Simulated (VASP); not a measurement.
Input of a VASP 6.6.1 run:

Contents of INCAR:

```
ALGO = Normal ; EDIFF = 1E-7
EDIFFG = -0.01 ; ENCUT = 500
GGA = PS ; GGA_COMPAT = F
IBRION = 2 ; ISIF = 3
ISMEAR = -1 ; IVDW = 12
LASPH = T ; LCHARG = F
LREAL = F ; LWAVE = F
NELM = 120 ; NELMIN = 4
NSW = 80 ; PREC = Accurate
SIGMA = 0.15
```

File KPOINTS:

```
k-points
0
Gamma
  7 7 5
```

Contents of POSCAR:

```
TePd
1.0
    4.1521000000      0.0000000000      0.0000000000
   -2.0760500000      3.5958240000      0.0000000000
    0.0000000000      0.0000000000      5.6719000000
Te Pd
2 2
Direct
    0.3333333333      0.6666666667      0.2500000000
    0.6666666667      0.3333333333      0.7500000000
    0.0000000000      0.0000000000      0.0000000000
    0.0000000000      0.0000000000      0.5000000000
```

Potentials or basis: VASP PAW PBE potentials, release 64 (Te, Pd).

Run with:

```console
$ cat potpaw_PBE.64/Te/POTCAR potpaw_PBE.64/Pd/POTCAR > POTCAR
$ mpirun -np 1 vasp_std > vasp.out
```

What does it give for the relaxed volume?

20.31 Å³/atom.

What does it give for the space group after relaxing (to 0.1 Å)?

P6_3/mmc (No. 194).

The path:
```
step  energy change (eV)  largest force (eV/Å)  pressure (GPa)  volume (Å³)
   1              0.0000                0.0000           -4.74        84.68
   2              0.0353                0.0000            7.52        77.23
   3             -0.0537                0.0000           -0.01        81.29
   4             -0.0537                0.0000            0.10        81.22
   5             -0.0551                0.0000            0.09        81.22
   6             -0.0555                0.0000            0.07        81.23
   7             -0.0555                0.0000            0.08        81.23
```

Caveat: the PAW data sets were made with another functional, which shifts forces and pressure a little.

Cost: the PBEsol+D3(BJ) cell relaxation behind this (4 atoms in its input) needed 4.7 min of wall time on one MPI rank of Intel Xeon 8481C. The host was shared, so the time is rough.
